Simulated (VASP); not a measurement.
# Si4O in VASP: single point with PBE

Aim: the single point of Si4O with PBE.

Everything below comes from runs of VASP 6.6.1. Logs are shortened: lines on timing, memory, paths and dates and some standing lists are left out, and cuts for length are marked.

### Step 1. The cell of the first run

The cell holds a slab with vacuum, 5 atoms: a = 3.868 Å, b = 3.868 Å, c = 19.612 Å, α = 90.00°, β = 90.00°, γ = 90.00°.

### Step 2. Single point, PBE, collinear spin, ferromagnetic start

INCAR

```
ALGO     = Normal         # electronic algorithm
DIPOL    = 0.5 0.5 0.344
EDIFF    = 1E-6           # SCF threshold, eV
ENCUT    = 520            # plane-wave cutoff, eV
GGA      = PE             # functional
GGA_COMPAT= False        
IDIPOL   = 3            
ISIF     = 2              # what is computed and relaxed
ISMEAR   = 0              # smearing method
ISPIN    = 2              # spin polarisation
LASPH    = True           # aspherical terms in the spheres
LCHARG   = True           # write CHGCAR
LDIPOL   = True         
LELF     = True           # ELF
LORBIT   = 11             # projections on sites
LREAL    = False          # projectors in reciprocal space
LVACPOTAV= True         
LVHAR    = True         
LWAVE    = False          # write WAVECAR
MAGMOM   = 0 0 0 0 2      # initial moments
NBANDS   = 23             # bands
NELM     = 200            # most SCF steps
NELMDL   = -8           
PREC     = Accurate       # precision mode
SIGMA    = 0.05           # smearing width, eV
```

KPOINTS

```
k-points
0
Gamma
  7 7 1
```

POSCAR

```
Si4O
1.0
    3.8675355712      0.0000000000      0.0000000000
    0.0000000000      3.8675355712      0.0000000000
    0.0000000000      0.0000000000     19.6115149722
Si O
4 1
Direct
    0.0000000000      0.5000000000      0.2039618054
    0.0000000000      0.0000000000      0.2736851448
    0.5000000000      0.0000000000      0.3452315372
    0.5000000000      0.5000000000      0.4136098095
    0.6666666667      0.5000000000      0.4849861162
```

Potentials or basis: VASP PAW PBE potentials, release 64 (Si, O).

The run is started by

```
cat potpaw_PBE.64/Si/POTCAR potpaw_PBE.64/O/POTCAR > POTCAR
mpirun -np 1 vasp_std > vasp.out
```

OUTCAR:

```text
EDIFF = 1E-6
   ENCUT = 520
   GGA = PE
   ISIF = 2
   ISMEAR = 0
   ISPIN = 2
   LASPH = True
   LORBIT = 11
   LREAL = False
   NELM = 200
   NELMDL = -8
   PREC = Accurate

 ion  position               nearest neighbor table
   1  0.000  0.500  0.204-   2 2.37   2 2.37
   2  0.000  0.000  0.274-   1 2.37   1 2.37   3 2.39   3 2.39
   3  0.500  0.000  0.345-   4 2.35   4 2.35   2 2.39   2 2.39
   4  0.500  0.500  0.414-   5 1.54   3 2.35   3 2.35
   5  0.667  0.500  0.485-   4 1.54

  LATTYP: Found a simple tetragonal cell.
 ALAT       =     3.8675355712
 C/A-ratio  =     5.0708040330

  Lattice vectors:

 A1 = (   3.8675355712,   0.0000000000,   0.0000000000)
 A2 = (   0.0000000000,   3.8675355712,   0.0000000000)
 A3 = (   0.0000000000,   0.0000000000,  19.6115149722)

Analysis of symmetry for initial positions (statically):
=====================================================================
 Subroutine PRICEL returns:
 Original cell was already a primitive cell.

 Routine SETGRP: Setting up the symmetry group for a
 simple tetragonal supercell.

 Subroutine GETGRP returns: Found  2 space group operations
 (whereof  2 operations were pure point group operations)
 out of a pool of 16 trial point group operations.

The static configuration has the point symmetry C_1h.

Analysis of symmetry for dynamics (positions and initial velocities):
=====================================================================
 Subroutine PRICEL returns:
 Original cell was already a primitive cell.

 Routine SETGRP: Setting up the symmetry group for a
 simple tetragonal supercell.

 Subroutine GETGRP returns: Found  2 space group operations
 (whereof  2 operations were pure point group operations)
 out of a pool of 16 trial point group operations.

The dynamic configuration has the point symmetry C_1h.

Analysis of structural, dynamic, and magnetic symmetry:
=====================================================================
 Subroutine PRICEL returns:
 Original cell was already a primitive cell.

 Routine SETGRP: Setting up the symmetry group for a
 simple tetragonal supercell.

 Subroutine GETGRP returns: Found  2 space group operations
 (whereof  2 operations were pure point group operations)
 out of a pool of 16 trial point group operations.

The overall configuration has the point symmetry C_1h.

 Subroutine INISYM returns: Found  2 space group operations
 (whereof  2 operations are pure point group operations),
 and found     1 'primitive' translations

----------------------------------------------------------------------------------------

                                     Primitive cell

  volume of cell :     293.3457

  direct lattice vectors                    reciprocal lattice vectors
     3.867535571  0.000000000  0.000000000     0.258562586  0.000000000  0.000000000
     0.000000000  3.867535571  0.000000000     0.000000000  0.258562586  0.000000000
     0.000000000  0.000000000 19.611514972     0.000000000  0.000000000  0.050990451

  length of vectors
     3.867535571  3.867535571 19.611514972     0.258562586  0.258562586  0.050990451

  position of ions in fractional coordinates (direct lattice)
     0.000000000  0.500000000  0.203961805
     0.000000000  0.000000000  0.273685145
     0.500000000  0.000000000  0.345231537
     0.500000000  0.500000000  0.413609810
     0.666666667  0.500000000  0.484986116

  ion indices of the primitive-cell ions
   primitive index   ion index
                 1           1
                 2           2
                 3           3
                 4           4
                 5           5

----------------------------------------------------------------------------------------

 KPOINTS: k-points

Automatic generation of k-mesh.
[... 22 lines left out ...]
            Coordinates               Weight
  0.000000  0.000000  0.000000      1.000000
  0.142857  0.000000  0.000000      2.000000
  0.000000  0.142857  0.000000      2.000000
  0.285714  0.000000  0.000000      2.000000
  0.000000  0.285714  0.000000      2.000000
  0.428571  0.000000  0.000000      2.000000
[... 8 lines left out ...]
 -0.285714  0.428571  0.000000      4.000000
  0.428571  0.428571  0.000000      4.000000
   k-points           NKPTS =     16   k-points in BZ     NKDIM =     16   number of bands    NBANDS=     23
   number of dos      NEDOS =    301   number of ions     NIONS =      5
   total plane-waves  NPLWV = 135000
   dimension x,y,z NGX =    30 NGY =   30 NGZ =  150
   dimension x,y,z NGXF=    60 NGYF=   60 NGZF=  300
   ions per type =               4   1
   NGX,Y,Z   is equivalent  to a cutoff of  12.90, 12.90, 12.72 a.u.
   NGXF,Y,Z  is equivalent  to a cutoff of  25.79, 25.79, 25.43 a.u.
 SYSTEM =  unknown system
   PREC   = accura    normal or accurate (medium, high low for compatibility)
   ISTART =      0    job   : 0-new  1-cont  2-samecut
   ICHARG =      2    charge: 1-file 2-atom 10-const
   ISPIN  =      2    spin polarized calculation?
   LNONCOLLINEAR =      F non collinear calculations
   LSORBIT =      F    spin-orbit coupling
   LASPH  =      T    aspherical Exc in radial PAW
   ENCUT  =  520.0 eV  38.22 Ry    6.18 a.u.   7.19  7.19 36.46*2*pi/ulx,y,z
   NELM   =    200;   NELMIN=  2; NELMDL= -8     # of ELM steps
   EDIFF  = 0.1E-05   stopping-criterion for ELM
   LREAL  =      F    real-space projection
   EDIFFG = 0.1E-04   stopping-criterion for IOM
   NSW    =      0    number of steps for IOM
   IBRION =     -1    ionic relax: 0-MD 1-quasi-New 2-CG
   NFREE  =      0    steps in history (QN), initial steepest desc. (CG)
   ISIF   =      2    stress and relaxation
   ISYM   =      2    0-nonsym 1-usesym 2-fastsym
   POTIM  = 0.5000    time-step for ionic-motion
   TEBEG  =    0.0;   TEEND  =   0.0 temperature during run
   PSTRESS=    0.0 pullay stress
   NELECT =      22.0000    total number of electrons
   NUPDOWN=      -1.0000    fix difference up-down
   EMIN   =  10.00;   EMAX   =-10.00  energy-range for DOS
   EFERMI =   0.00;   METHOD = LEGACY
   ISMEAR =     0;   SIGMA  =   0.05  broadening in eV -4-tet -1-fermi 0-gaus
   EFERMI_NEDOS =   21; number of points for ismear=-14 and -15
   IALGO  =     38    algorithm
   IMIX   =      4    mixing-type and parameters
     AMIX     =   0.40;   BMIX     =  1.00
     AMIX_MAG =   1.60;   BMIX_MAG =  1.00
  volume/ion in A,a.u.               =      58.67       395.92
  Fermi-wavevector in a.u.,A,eV,Ry     =   0.690381  1.304632  6.484898  0.476627
  Thomas-Fermi vector in A             =   1.771734
   LORBIT       =     11    0 simple, 1 ext, 2 COOP (PROOUT), +10 PAW based schemes
   GGA     = PE    functional components
   LHFCALC =     F    Hartree Fock is set to
   AEXX    =    0.0000 exact exchange contribution
   IVDW    =     0    specifies the selected vdW correction
   LEPSILON=     F    determine dielectric tensor
   LRPA    =     F    only Hartree local field effects (RPA)
 spin polarized calculation
 Gauss-broadening in eV      SIGMA  =   0.05
  energy-cutoff  :      520.00
  volume of cell :      293.35
 maximum number of plane-waves:      7922
 NGX is ok and might be reduce to    30

 dipolmoment           0.000000      0.000000     -0.058270 electrons x Angstroem

 number of electron      22.0000003 magnetization       0.2541768

 dipolmoment           0.000000      0.000000      0.253127 electrons x Angstroem

 Free energy of the ion-electron system (eV)
  ---------------------------------------------------
  ext. energy  EPLUGINS =         0.00000000
  ---------------------------------------------------
  free energy    TOTEN  =       -25.65078887 eV

  energy without entropy =      -25.64697552  energy(sigma->0) =      -25.64888219

 E-fermi :  -3.2187     XC(G=0):  -3.8157

 val. band max:       -3.2189362797   @ k =   0.1429   0.0000   0.0000
 cond. band min:      -3.2164122913   @ k =   0.0000   0.0000   0.0000
 fundamental gap:      0.0025239884
 Fermi energy:        -3.2187012519

 spin component 1

 k-point     1 :       0.0000    0.0000    0.0000
  band No.  band energies     occupation
      1     -20.8178      1.00000
      2     -14.0411      1.00000
      3     -11.7364      1.00000
      4      -8.3733      1.00000
      5      -6.0079      1.00000
      6      -5.7300      1.00000
[... 405 lines left out ...]
     22       5.9488      0.00000
     23       6.1338      0.00000
 Fermi energy:        -3.2187012519

 spin component 2

 k-point     1 :       0.0000    0.0000    0.0000
  band No.  band energies     occupation
      1     -20.7525      1.00000
      2     -13.9974      1.00000
      3     -11.6763      1.00000
      4      -8.3196      1.00000
      5      -5.9570      1.00000
      6      -5.6531      1.00000
[... 405 lines left out ...]
     22       5.9906      0.00000
     23       6.1920      0.00000

------------------------ aborting loop because EDIFF is reached ----------------------------------------

  FORCE on cell =-STRESS in cart. coord.  units (eV):
  Direction    XX          YY          ZZ          XY          YZ          ZX
  --------------------------------------------------------------------------------------
  -------------------------------------------------------------------------------------
  Total       -2.4060378      0.9157050      0.0703926      0.0000000      0.0000000      0.8945492
  in kB      -13.1411463      5.0013404      0.3844661      0.0000000      0.0000000      4.8857925
  external PRESSURE =      -2.5851133 kB  Pullay stress =       0.0000000 kB

 VOLUME and BASIS-vectors are now :
 -----------------------------------------------------------------------------
  energy-cutoff  :      520.00
  volume of cell :      293.35
      direct lattice vectors                 reciprocal lattice vectors
     3.867535571  0.000000000  0.000000000     0.258562586  0.000000000  0.000000000
     0.000000000  3.867535571  0.000000000     0.000000000  0.258562586  0.000000000
     0.000000000  0.000000000 19.611514972     0.000000000  0.000000000  0.050990451

 POSITION                                       TOTAL-FORCE (eV/Angst)
 -----------------------------------------------------------------------------------
      0.00000      1.93377      4.00000         0.035902      0.000000     -0.037805
      0.00000      0.00000      5.36738        -0.035483      0.000000      0.323473
      1.93377      0.00000      6.77051        -0.407412      0.000000     -0.391968
      1.93377      1.93377      8.11151         0.121594      0.000000     -0.100202
      2.57836      1.93377      9.51131         0.285399      0.000000      0.206502
 -----------------------------------------------------------------------------------
    total drift:                                0.000062      0.000000      0.000155

  FREE ENERGIE OF THE ION-ELECTRON SYSTEM (eV)
  ---------------------------------------------------
  free  energy   TOTEN  =       -25.6507888733 eV

  energy  without entropy=      -25.6469755163  energy(sigma->0) =      -25.64888219

 vacuum level on the upper side and lower side of the slab         5.224         2.161

 total charge

# of ion       s       p       d       tot
------------------------------------------
    1        0.865   0.710   0.000   1.576
    2        0.764   0.899   0.000   1.663
    3        0.775   0.905   0.000   1.679
    4        0.783   0.922   0.000   1.705
    5        1.601   3.369   0.000   4.970
--------------------------------------------------
tot          4.788   6.806   0.000  11.594

 magnetization (x)

# of ion       s       p       d       tot
------------------------------------------
    1        0.003   0.037   0.000   0.040
    2        0.000   0.012   0.000   0.013
    3        0.000   0.024   0.000   0.025
    4       -0.001   0.003   0.000   0.002
    5        0.000   0.040   0.000   0.041
--------------------------------------------------
tot          0.003   0.116   0.000   0.120
```

Wall time 11 min (1 thread of Oxide Virtual Turin-like, shared host); peak memory 0.5 GiB.

What came out:

| Item | Value |
| --- | --- |
| Free energy | -25.6508 eV |
| Largest force | 0.565 eV/Å |
| Net moment | 0.25 μB per cell |
| Site moments | Si +0.04, +0.01, +0.03, +0.00; O +0.04 μB |
| Valence electrons inside the program's atomic spheres | Si 1.58, 1.66, 1.68, 1.71; O 4.97 |

Forces in eV/Å, atoms in the order of the input:
```
Si   0.036  0.000 -0.038
Si  -0.035  0.000  0.323
Si  -0.407  0.000 -0.392
Si   0.122  0.000 -0.100
O    0.285  0.000  0.207
```

Caveat: a moment this small can come from the mesh or the smearing.
